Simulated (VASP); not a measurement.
# Hg (P-3m1) in VASP: single point with PBE+D3(BJ)

Aim: the single point of Hg with PBE+D3(BJ).

Program: VASP 6.6.1. These are calculated values, not measurements. Logs are shortened: lines on timing, memory, paths and dates and some standing lists are left out, and cuts for length are marked.

## Step 1: The cell of the first run

It takes space group P-3m1 (No. 164, trigonal). Conventional cell: a = 3.462 Å, b = 3.462 Å, c = 5.488 Å, α = 90.00°, β = 90.00°, γ = 120.00°. Hg (site symmetry 3m) has 12 Hg at 3.24 to 3.56 Å within 4.3 Å.

## Step 2: Single point, PBE+D3(BJ)

INCAR reads:

```
SYSTEM = Hg
PREC     = Accurate       ! precision mode
ENCUT    = 500            ! plane-wave cutoff, eV
EDIFF    = 1E-6           ! SCF threshold, eV
ISMEAR   = -5             ! smearing method
SIGMA    = 0.1            ! smearing width, eV
LREAL    = .FALSE.        ! projectors in reciprocal space
LASPH    = .TRUE.         ! aspherical terms in the spheres
NELM     = 120            ! most SCF steps
ALGO     = Normal         ! electronic algorithm
ISIF     = 2              ! what is computed and relaxed
LWAVE    = .FALSE.        ! write WAVECAR
LCHARG   = .FALSE.        ! write CHGCAR
GGA      = PE             ! functional
IVDW     = 12             ! dispersion correction
NBANDS   = 19             ! bands
ISYM     = 0            
GGA_COMPAT= .FALSE.
```

KPOINTS reads:

```
Automatic mesh
0
G
  5 3 3
  0 0 0
```

POSCAR reads:

```
Hg
1.0
    3.4618096384      0.0000000000      0.0000000000
   -1.7309048192      2.9980150899      0.0000000000
    0.0000000000      0.0000000000      5.4875482800
Hg
2
Direct
    0.6666666667      0.3333333333      0.7864461486
    0.3333333333      0.6666666667      0.2500000000
```

Potentials or basis: VASP PAW PBE potentials, release 64 (Hg).

Run with:

```sh
> cat potpaw_PBE.64/Hg/POTCAR > POTCAR
> mpirun -np 1 vasp_std > vasp.out
```

OUTCAR:

```text
SYSTEM = Hg
   PREC = Accurate
   ENCUT = 500
   EDIFF = 1E-6
   ISMEAR = -5
   LREAL = .FALSE.
   LASPH = .TRUE.
   NELM = 120
   ISIF = 2
   GGA = PE
   IVDW = 12
   ISYM = 0
 IVDW          = 12

 ion  position               nearest neighbor table
   1  0.667  0.333  0.786-   2 3.24   2 3.24   2 3.24   2 3.56   2 3.56   2 3.56
   2  0.333  0.667  0.250-   1 3.24   1 3.24   1 3.24   1 3.56   1 3.56   1 3.56

IMPORTANT INFORMATION: All symmetrisations will be switched off!
NOSYMM: (Re-)initialisation of all symmetry stuff for point group C_1.

----------------------------------------------------------------------------------------

                                     Primitive cell

  volume of cell :      56.9528

  direct lattice vectors                    reciprocal lattice vectors
     3.461809638  0.000000000  0.000000000     0.288866259  0.166777012  0.000000000
    -1.730904819  2.998015090  0.000000000     0.000000000  0.333554025  0.000000000
     0.000000000  0.000000000  5.487548280     0.000000000  0.000000000  0.182230743

  length of vectors
     3.461809638  3.461809638  5.487548280     0.333554025  0.333554025  0.182230743

  position of ions in fractional coordinates (direct lattice)
     0.666666667  0.333333333  0.786446149
     0.333333333  0.666666667  0.250000000

  ion indices of the primitive-cell ions
   primitive index   ion index
                 1           1
                 2           2

----------------------------------------------------------------------------------------

 KPOINTS: Automatic mesh

Automatic generation of k-mesh.
 Grid dimensions read from file:
 generate k-points for:    5    3    3

 Generating k-lattice:

  Cartesian coordinates                     Fractional coordinates (reciprocal lattice)
     0.057773252  0.033355402  0.000000000     0.200000000  0.000000000  0.000000000
     0.000000000  0.111184675  0.000000000     0.000000000  0.333333333  0.000000000
     0.000000000  0.000000000  0.060743581     0.000000000  0.000000000  0.333333333

  Length of vectors
     0.066710805  0.111184675  0.060743581

  Shift w.r.t. Gamma in fractional coordinates (k-lattice)
     0.000000000  0.000000000  0.000000000

 -----------------------------------------------------------------------------
|                                                                             |
|           W    W    AA    RRRRR   N    N  II  N    N   GGGG   !!!           |
|           W    W   A  A   R    R  NN   N  II  NN   N  G    G  !!!           |
|           W    W  A    A  R    R  N N  N  II  N N  N  G       !!!           |
|           W WW W  AAAAAA  RRRRR   N  N N  II  N  N N  G  GGG   !            |
|           WW  WW  A    A  R   R   N   NN  II  N   NN  G    G                |
|           W    W  A    A  R    R  N    N  II  N    N   GGGG   !!!           |
|                                                                             |
|     Your reciprocal lattice and k-lattice belong to different lattice       |
|     classes:                                                                |
|                                                                             |
|        The reciprocal lattice is hexagonal,                                 |
|        whereas your k-lattice is simple monoclinic.                         |
|                                                                             |
|     Results are often still useful ...                                      |
|                                                                             |
 -----------------------------------------------------------------------------

 WARNING: IBZKPT: internal override: KBLOWUP is changed to .FALSE.
      ... skipping the blow-up phase ...

 TETIRR: Found    132 inequivalent tetrahedra from      270

 Subroutine IBZKPT returns following result:
 ===========================================

 Found     23 irreducible k-points:

 Following reciprocal coordinates:
            Coordinates               Weight
  0.000000  0.000000  0.000000      1.000000
  0.200000 -0.000000  0.000000      2.000000
  0.400000 -0.000000  0.000000      2.000000
  0.000000  0.333333  0.000000      2.000000
  0.200000  0.333333  0.000000      2.000000
  0.400000  0.333333  0.000000      2.000000
[... 15 lines left out ...]
 -0.400000 -0.333333  0.333333      2.000000
 -0.200000 -0.333333  0.333333      2.000000
   k-points           NKPTS =     23   k-points in BZ     NKDIM =     23   number of bands    NBANDS=     19
   number of dos      NEDOS =    301   number of ions     NIONS =      2
   total plane-waves  NPLWV =  31360
   dimension x,y,z NGX =    28 NGY =   28 NGZ =   40
   dimension x,y,z NGXF=    56 NGYF=   56 NGZF=   80
   ions per type =               2
   NGX,Y,Z   is equivalent  to a cutoff of  13.45, 13.45, 12.12 a.u.
   NGXF,Y,Z  is equivalent  to a cutoff of  26.89, 26.89, 24.24 a.u.
 SYSTEM =  Hg
   PREC   = accura    normal or accurate (medium, high low for compatibility)
   ISTART =      0    job   : 0-new  1-cont  2-samecut
   ICHARG =      2    charge: 1-file 2-atom 10-const
   ISPIN  =      1    spin polarized calculation?
   LNONCOLLINEAR =      F non collinear calculations
   LSORBIT =      F    spin-orbit coupling
   LASPH  =      T    aspherical Exc in radial PAW
   ENCUT  =  500.0 eV  36.75 Ry    6.06 a.u.   6.31  6.31 10.01*2*pi/ulx,y,z
   NELM   =    120;   NELMIN=  2; NELMDL= -5     # of ELM steps
   EDIFF  = 0.1E-05   stopping-criterion for ELM
   LREAL  =      F    real-space projection
   EDIFFG = 0.1E-04   stopping-criterion for IOM
   NSW    =      0    number of steps for IOM
   IBRION =     -1    ionic relax: 0-MD 1-quasi-New 2-CG
   NFREE  =      0    steps in history (QN), initial steepest desc. (CG)
   ISIF   =      2    stress and relaxation
   ISYM   =      0    0-nonsym 1-usesym 2-fastsym
   POTIM  = 0.5000    time-step for ionic-motion
   TEBEG  =    0.0;   TEEND  =   0.0 temperature during run
   PSTRESS=    0.0 pullay stress
   NELECT =      24.0000    total number of electrons
   NUPDOWN=      -1.0000    fix difference up-down
   EMIN   =  10.00;   EMAX   =-10.00  energy-range for DOS
   EFERMI =   0.00;   METHOD = LEGACY
   ISMEAR =    -5;   SIGMA  =   0.10  broadening in eV -4-tet -1-fermi 0-gaus
   EFERMI_NEDOS =   21; number of points for ismear=-14 and -15
   IALGO  =     38    algorithm
   IMIX   =      4    mixing-type and parameters
     AMIX     =   0.40;   BMIX     =  1.00
     AMIX_MAG =   1.60;   BMIX_MAG =  1.00
  volume/ion in A,a.u.               =      28.48       192.17
  Fermi-wavevector in a.u.,A,eV,Ry     =   1.227364  2.319382 20.496128  1.506423
  Thomas-Fermi vector in A             =   2.362330
   LORBIT       =      0    0 simple, 1 ext, 2 COOP (PROOUT), +10 PAW based schemes
   GGA     = PE    functional components
   LHFCALC =     F    Hartree Fock is set to
   AEXX    =    0.0000 exact exchange contribution
   IVDW    =    12    specifies the selected vdW correction
   LEPSILON=     F    determine dielectric tensor
   LRPA    =     F    only Hartree local field effects (RPA)
 non-spin polarized calculation
 Fermi weights with tetrahedron method with Bloechl corrections
  energy-cutoff  :      500.00
  volume of cell :       56.95
 maximum number of plane-waves:      1463
 NGX is ok and might be reduce to    28

 number of electron      24.0000000 magnetization

 Free energy of the ion-electron system (eV)
  ---------------------------------------------------
  ext. energy  EPLUGINS =         0.00000000
  ---------------------------------------------------
  free energy    TOTEN  =        -0.30514943 eV

  energy without entropy =       -0.30514943  energy(sigma->0) =       -0.30514943

 E-fermi :   0.8940     XC(G=0):  -9.8131

 val. band max:        0.9101277691   @ k =  -0.4000   0.3333   0.0000
 cond. band min:       0.7521925251   @ k =   0.0000   0.0000   0.0000
 fundamental gap:     -0.1579352440
 Fermi energy:         0.8940246719

 k-point     1 :       0.0000    0.0000    0.0000
  band No.  band energies     occupation
      1      -6.2806      2.00000
      2      -5.6832      2.00000
      3      -5.0362      2.00000
      4      -5.0348      2.00000
      5      -5.0050      2.00000
      6      -5.0039      2.00000
[... 11 lines left out ...]
     18      14.2145      0.00000
     19      14.6933      0.00000

 k-point     2 :       0.2000   -0.0000    0.0000
  band No.  band energies     occupation
      1      -5.6772      2.00000
      2      -5.4977      2.00000
      3      -5.1445      2.00000
      4      -5.0627      2.00000
      5      -5.0061      2.00000
      6      -4.8587      2.00000
[... 11 lines left out ...]
     18      13.3526      0.00000
     19      14.4937      0.00000

 k-point     3 :       0.4000   -0.0000    0.0000
  band No.  band energies     occupation
      1      -5.6303      2.00000
      2      -5.4908      2.00000
      3      -5.4260      2.00000
      4      -5.1281      2.00000
      5      -4.8379      2.00000
      6      -4.7074      2.00000
[... 11 lines left out ...]
     18      12.3424      0.00000
     19      12.7089      0.00000

 k-point     4 :       0.0000    0.3333    0.0000
  band No.  band energies     occupation
      1      -5.5696      2.00000
      2      -5.4726      2.00000
      3      -5.3359      2.00000
      4      -5.0894      2.00000
      5      -4.8617      2.00000
      6      -4.7457      2.00000
[... 385 lines left out ...]
     18      11.4759      0.00000
     19      13.0987      0.00000

 k-point    22 :      -0.4000   -0.3333    0.3333
  band No.  band energies     occupation
      1      -5.4495      2.00000
      2      -5.3932      2.00000
      3      -5.2775      2.00000
      4      -5.0466      2.00000
      5      -4.8958      2.00000
      6      -4.7366      2.00000
[... 11 lines left out ...]
     18      11.1131      0.00000
     19      13.1348      0.00000

 k-point    23 :      -0.2000   -0.3333    0.3333
  band No.  band energies     occupation
      1      -5.5339      2.00000
      2      -5.3672      2.00000
      3      -5.3068      2.00000
      4      -5.0819      2.00000
      5      -4.9945      2.00000
      6      -4.6916      2.00000
[... 11 lines left out ...]
     18      11.4396      0.00000
     19      13.7970      0.00000

------------------------ aborting loop because EDIFF is reached ----------------------------------------

 Edisp (eV)   -0.73576

 E8    (eV) :    -0.3346

  FORCE on cell =-STRESS in cart. coord.  units (eV):
  Direction    XX          YY          ZZ          XY          YZ          ZX
  --------------------------------------------------------------------------------------
  -------------------------------------------------------------------------------------
  Total      -0.17710    -0.48919     0.67808     0.25050    -0.03104     0.00629
  in kB      -4.98202   -13.76163    19.07553     7.04712    -0.87316     0.17688
  external pressure =        0.11 kB  Pullay stress =        0.00 kB

 VOLUME and BASIS-vectors are now :
 -----------------------------------------------------------------------------
  energy-cutoff  :      500.00
  volume of cell :       56.95
      direct lattice vectors                 reciprocal lattice vectors
     3.461809638  0.000000000  0.000000000     0.288866259  0.166777012  0.000000000
    -1.730904819  2.998015090  0.000000000     0.000000000  0.333554025  0.000000000
     0.000000000  0.000000000  5.487548280     0.000000000  0.000000000  0.182230743

 POSITION                                       TOTAL-FORCE (eV/Angst)
 -----------------------------------------------------------------------------------
      1.73090      0.99934      4.31566        -0.023097      0.035634     -0.364710
     -0.00000      1.99868      1.37189         0.023097     -0.035634      0.364710
 -----------------------------------------------------------------------------------
    total drift:                                0.000000      0.000000     -0.000059

  FREE ENERGIE OF THE ION-ELECTRON SYSTEM (eV)
  ---------------------------------------------------
  free  energy   TOTEN  =        -1.0409089414 eV

  energy  without entropy=       -1.0409089414  energy(sigma->0) =       -1.04090894
```

It took 24 s on 1 thread of Intel Xeon Platinum 8259CL at 2.50GHz (Skylake/Cascade Lake), shared host; peak memory 0.19 GiB.

Results:

| Item | Value |
| --- | --- |
| Free energy | -1.0409 eV |
| Pressure | 0.0 GPa |
| Largest force | 0.367 eV/Å |
| Band gap on the k mesh | zero (bands 12 and 13 overlap by 0.16 eV) |
| Dispersion energy per atom | -0.368 eV |

Forces on the atoms (eV/Å):
```
Hg  -0.023  0.036 -0.365
Hg   0.023 -0.036  0.365
```

Stress tensor (GPa, compression positive):
```
-0.50  0.70  0.02
 0.70 -1.38 -0.09
 0.02 -0.09  1.91
```

Caveat: the k points lie up to 0.61 Å⁻¹ apart; spin-orbit coupling is left out, which moves the levels of the heavy elements; tetrahedron occupations give inexact forces and stress in metals.
